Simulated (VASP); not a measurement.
# Pb (Fm-3m) in VASP: notebook, part 2 of 2

VASP 6.6.1. Earlier steps stand in the parts before.

## Step 5: Relaxation of cell and atoms, PBE (atoms taken out)

INCAR reads:

```
SYSTEM = Pb
  ALGO = Normal
  EDIFF = 1E-7
  EDIFFG = -0.0325
  ENCUT = 500
  GGA = PE
  GGA_COMPAT = .FALSE.
  IBRION = 2
  ISIF = 3
  ISMEAR = 0
  LASPH = .TRUE.
  LCHARG = .FALSE.
  LREAL = .FALSE.
  LWAVE = .FALSE.
  NELM = 120
  NELMIN = 4
  NSW = 90
  PREC = Accurate
  SIGMA = 0.1
```

KPOINTS reads:

```
k-points
0
G
  6 6 6
  0 0 0
```

POSCAR reads:

```
Pb
1.0
    0.0000000000      3.3491018438      3.3491018438
    3.3491018438      0.0000000000      3.3491018438
    3.3491018438      3.3491018438      0.0000000000
Pb
1
Direct
    0.0000000000      0.0000000000      0.0000000000
```

Potentials or basis: VASP PAW PBE potentials, release 64 (Pb_d).

Launch:

```console
cat potpaw_PBE.64/Pb_d/POTCAR > POTCAR
mpirun -np 1 vasp_std > vasp.out
```

OUTCAR:

```text
SYSTEM = Pb
   EDIFF = 1E-7
   EDIFFG = -0.0325
   ENCUT = 500
   GGA = PE
   IBRION = 2
   ISIF = 3
   ISMEAR = 0
   LASPH = .TRUE.
   LREAL = .FALSE.
   NELM = 120
   NELMIN = 4
   NSW = 90
   PREC = Accurate

 ion  position               nearest neighbor table
   1  0.000  0.000  0.000-

  LATTYP: Found a face centered cubic cell.
 ALAT       =     6.6982036876

  Lattice vectors:

 A1 = (   0.0000000000,   3.3491018438,   3.3491018438)
 A2 = (   3.3491018438,   0.0000000000,   3.3491018438)
 A3 = (   3.3491018438,   3.3491018438,   0.0000000000)

Analysis of symmetry for initial positions (statically):
=====================================================================
 Subroutine PRICEL returns:
 Original cell was already a primitive cell.

 Routine SETGRP: Setting up the symmetry group for a
 face centered cubic supercell.

 Subroutine GETGRP returns: Found 48 space group operations
 (whereof 48 operations were pure point group operations)
 out of a pool of 48 trial point group operations.

The static configuration has the point symmetry O_h .

Analysis of symmetry for dynamics (positions and initial velocities):
=====================================================================
 Subroutine PRICEL returns:
 Original cell was already a primitive cell.

 Routine SETGRP: Setting up the symmetry group for a
 face centered cubic supercell.

 Subroutine GETGRP returns: Found 48 space group operations
 (whereof 48 operations were pure point group operations)
 out of a pool of 48 trial point group operations.

The dynamic configuration has the point symmetry O_h .

 Subroutine INISYM returns: Found 48 space group operations
 (whereof 48 operations are pure point group operations),
 and found     1 'primitive' translations

----------------------------------------------------------------------------------------

[... 82 lines left out ...]
   LREAL  =      F    real-space projection
   EDIFFG = -.3E-01   stopping-criterion for IOM
   NSW    =     90    number of steps for IOM
   IBRION =      2    ionic relax: 0-MD 1-quasi-New 2-CG
   NFREE  =      1    steps in history (QN), initial steepest desc. (CG)
   ISIF   =      3    stress and relaxation
   ISYM   =      2    0-nonsym 1-usesym 2-fastsym
   POTIM  = 0.5000    time-step for ionic-motion
   TEBEG  =    0.0;   TEEND  =   0.0 temperature during run
   PSTRESS=    0.0 pullay stress
   NELECT =      14.0000    total number of electrons
   NUPDOWN=      -1.0000    fix difference up-down
   EMIN   =  10.00;   EMAX   =-10.00  energy-range for DOS
   EFERMI =   0.00;   METHOD = LEGACY
   ISMEAR =     0;   SIGMA  =   0.10  broadening in eV -4-tet -1-fermi 0-gaus
   EFERMI_NEDOS =   21; number of points for ismear=-14 and -15
   IALGO  =     38    algorithm
   IMIX   =      4    mixing-type and parameters
     AMIX     =   0.40;   BMIX     =  1.00
     AMIX_MAG =   1.60;   BMIX_MAG =  1.00
  volume/ion in A,a.u.               =      75.13       507.00
  Fermi-wavevector in a.u.,A,eV,Ry     =   0.935074  1.767033 11.896427  0.874363
  Thomas-Fermi vector in A             =   2.061944
   LORBIT       =      0    0 simple, 1 ext, 2 COOP (PROOUT), +10 PAW based schemes
   GGA     = PE    functional components
   LHFCALC =     F    Hartree Fock is set to
   AEXX    =    0.0000 exact exchange contribution
   IVDW    =     0    specifies the selected vdW correction
   LEPSILON=     F    determine dielectric tensor
   LRPA    =     F    only Hartree local field effects (RPA)
 conjugate gradient relaxation of ions
 non-spin polarized calculation
 Gauss-broadening in eV      SIGMA  =   0.10
  energy-cutoff  :      500.00
  volume of cell :       75.13
 maximum number of plane-waves:      1932
 NGX is ok and might be reduce to    36
   NGX = 17   NGY = 17   NGZ = 17

--------------------------------------- Ionic step        1  -------------------------------------------

 number of electron      14.0000000 magnetization

 Free energy of the ion-electron system (eV)
  ---------------------------------------------------
  ext. energy  EPLUGINS =         0.00000000
  ---------------------------------------------------
  free energy    TOTEN  =        -2.16511460 eV

  energy without entropy =       -2.15759731  energy(sigma->0) =       -2.16135596

------------------------ aborting loop because EDIFF is reached ----------------------------------------

  FORCE on cell =-STRESS in cart. coord.  units (eV):
  Direction    XX          YY          ZZ          XY          YZ          ZX
  --------------------------------------------------------------------------------------
  -------------------------------------------------------------------------------------
  Total       -2.2012124     -2.2012124     -2.2012124      0.0000000      0.0000000     -0.0000000
  in kB      -46.9415558    -46.9415558    -46.9415558      0.0000000      0.0000000     -0.0000000
  external PRESSURE =     -46.9415558 kB  Pullay stress =       0.0000000 kB
[... 925 lines left out ...]
--------------------------------------- Ionic step        8  -------------------------------------------

 number of electron      14.0000001 magnetization

 Free energy of the ion-electron system (eV)
  ---------------------------------------------------
  ext. energy  EPLUGINS =         0.00000000
  ---------------------------------------------------
  free energy    TOTEN  =        -3.47900274 eV

  energy without entropy =       -3.46824272  energy(sigma->0) =       -3.47362273

 E-fermi :   6.5655     XC(G=0):  -9.8270

 val. band max:        6.4927811193   @ k =  -0.3333   0.3333   0.1667
 cond. band min:       6.5970591746   @ k =   0.3333   0.1667   0.0000
 fundamental gap:      0.1042780553
 Fermi energy:         6.5654603680
[... 250 lines left out ...]
  FREE ENERGIE OF THE ION-ELECTRON SYSTEM (eV)
  ---------------------------------------------------
  free  energy   TOTEN  =        -3.4790027354 eV

  energy  without entropy=       -3.4682427174  energy(sigma->0) =       -3.47362273

 reached required accuracy - stopping structural energy minimisation
```

OSZICAR:

```text
N       E                     dE             d eps       ncg     rms          rms(c)
DAV:   1     0.104158946803E+03    0.10416E+03   -0.65376E+03   352   0.111E+03
DAV:   2     0.426757982718E+01   -0.99891E+02   -0.98617E+02   358   0.282E+02
DAV:   3    -0.196967116087E+01   -0.62373E+01   -0.62211E+01   414   0.859E+01
[... 96 lines left out ...]
DAV:   4    -0.347886718256E+01   -0.60013E-04   -0.10682E-03   355   0.353E-01    0.356E-02
DAV:   5    -0.347901514997E+01   -0.14797E-03   -0.54334E-04   370   0.182E-01    0.157E-02
DAV:   6    -0.347900562296E+01    0.95270E-05   -0.16175E-05   391   0.661E-02    0.318E-03
DAV:   7    -0.347900275556E+01    0.28674E-05   -0.33931E-06   364   0.125E-02    0.790E-04
DAV:   8    -0.347900273543E+01    0.20125E-07   -0.55242E-08   275   0.207E-03
   8 F= -.34790027E+01 E0= -.34736227E+01  d E =-.131389E+01
```

Run time: 51 s. Hardware: 1 thread of Intel Xeon Platinum 8488C (Sapphire Rapids), shared host; peak memory 0.23 GiB.

Results:

```
Free energy                           : -3.4790 eV
Relaxed volume                        : 32.65 Å³/atom
Relaxed cell                          : a = 3.587 Å, b = 3.587 Å, c = 3.587 Å, α = 60.00°, β = 60.00°, γ = 60.00°
Space group after relaxing (to 0.1 Å) : Fm-3m (No. 225)
Pressure after relaxing               : 0.1 GPa
Band gap on the k mesh                : zero (bands 7 and 8 overlap by 8.24 eV)
```

Final structure:
```yaml
crystal:
  lattice:
    - [0.00000, 2.53668, 2.53668]
    - [2.53668, 0.00000, 2.53668]
    - [2.53668, 2.53668, 0.00000]
  atoms:
    - { symbol: Pb, position: [0.00000, 0.00000, 0.00000] }
```

Levels at points of the mesh, in eV from the Fermi level:
```tsv
k point	band 3	band 4	band 5	band 6	band 7	band 8	band 9	band 10	band 11
(0.00, 0.00, 0.00)	-17.09	-16.98	-16.98	-11.35	6.77	6.77	6.77	10.35	11.88
(0.50, 0.00, 0.00)	-17.08	-16.87	-16.87	-8.14	-3.93	5.11	5.11	8.76	10.70
(0.50, 0.50, 0.00)	-16.88	-16.84	-16.84	-6.89	-3.06	1.89	1.89	5.11	6.35
```

Caveat: the cell differs from its parent crystal (atoms taken out); the volume moved by over 15 % at a fixed basis, so the end points are rough; spin-orbit coupling is left out, which moves the levels of the heavy elements.

## Step 6: Relaxation of cell and atoms, PBE (atoms taken out)

INCAR reads:

```
SYSTEM = Pb
PREC = Accurate ; ENCUT = 500
EDIFF = 1E-7 ; ISMEAR = 0
SIGMA = 0.1 ; LREAL = .FALSE.
LASPH = .TRUE. ; NELM = 120
ALGO = Normal ; ISIF = 3
LWAVE = .FALSE. ; LCHARG = .FALSE.
GGA = PE ; IBRION = 2
NSW = 90 ; EDIFFG = -0.025
GGA_COMPAT = .FALSE. ; NELMIN = 4
```

KPOINTS reads:

```
Automatic mesh
0
G
  12 12 12
  0 0 0
```

POSCAR reads:

```
Pb
1.0
    0.0000000000      2.5352839711      2.5352839711
    2.5352839711      0.0000000000      2.5352839711
    2.5352839711      2.5352839711      0.0000000000
Pb
1
Direct
    0.0000000000      0.0000000000      0.0000000000
```

Potentials or basis: VASP PAW PBE potentials, release 64 (Pb_d).

Launch:

```console
cat potpaw_PBE.64/Pb_d/POTCAR > POTCAR
mpirun -np 1 vasp_std > vasp.out
```

It took 19 s on 1 thread of Intel Xeon Platinum 8488C (Sapphire Rapids), shared host; peak memory 0.17 GiB.

The run converged. Its results:

```
Free energy                           : -3.5550 eV
Relaxed volume                        : 32.11 Å³/atom
Relaxed cell                          : a = 3.568 Å, b = 3.568 Å, c = 3.568 Å, α = 60.00°, β = 60.00°, γ = 60.00°
Space group after relaxing (to 0.1 Å) : Fm-3m (No. 225)
Energy gained by relaxing             : 0.7 meV/atom
Ionic steps                           : 2
Pressure after relaxing               : 0.1 GPa
Band gap on the k mesh                : zero (bands 7 and 8 overlap by 8.40 eV)
```

The path:
| step | energy change (eV) | largest force (eV/Å) | pressure (GPa) | volume (Å³) |
| --- | --- | --- | --- | --- |
| 1 | 0.0000 | 0.0000 | -0.50 | 32.59 |
| 2 | -0.0007 | 0.0000 | 0.06 | 32.11 |

Final structure:
```yaml
crystal:
  lattice:
    - [0.00000, 2.52278, 2.52278]
    - [2.52278, 0.00000, 2.52278]
    - [2.52278, 2.52278, 0.00000]
  atoms:
    - { symbol: Pb, position: [0.00000, 0.00000, 0.00000] }
```

Levels at points of the mesh, in eV from the Fermi level:
```csv
k point,band 5,band 6,band 7,band 8,band 9,band 10
"(0.00, 0.00, 0.00)",-16.96,-11.42,6.93,6.93,6.93,9.68
"(0.50, 0.00, 0.00)",-16.84,-8.12,-3.97,5.23,5.23,8.93
"(0.50, 0.50, 0.00)",-16.81,-6.84,-3.09,1.94,1.94,5.17
```

Caveat: the cell differs from its parent crystal (atoms taken out); spin-orbit coupling is left out, which moves the levels of the heavy elements.

## Step 7: Overview

```csv
task,cell,k mesh,gap on the mesh (eV),pressure (GPa),relaxed volume (Å³/atom)
single point,"a = 3.585 Å, angles 60.0°, 1 atom",6 × 6 × 6,none,0.1,-
single point,"a = 4.736 Å, angles 60.0°, 1 atom",6 × 6 × 6,none,-4.7,-
single point,"a = 3.573 Å, angles 60.0°, 1 atom",12 × 12 × 12,none,-0.1,-
relaxation of cell and atoms,"relaxed from a = 4.736 Å, angles 60.0°, 1 atom",6 × 6 × 6,none,0.1,32.65
relaxation of cell and atoms,"relaxed from a = 3.585 Å, angles 60.0°, 1 atom",12 × 12 × 12,none,0.1,32.11
```

Alike in all rows: level PBE; potentials or basis VASP PAW PBE potentials, release 64 (Pb_d); no spin polarisation; cutoff (eV) 500; smearing gaussian 0.1 eV.

Caveats: spin-orbit coupling is left out, which moves the levels of the heavy elements; the cell stands under tension (at least some runs); the volume moved by over 15 % at a fixed basis, so the end points are rough (at least some runs).

Total energies depend on the potentials used, so only differences within one code and one set of settings carry meaning.

The gap in the log of VASP goes by the Fermi energy; the results here count the filled bands.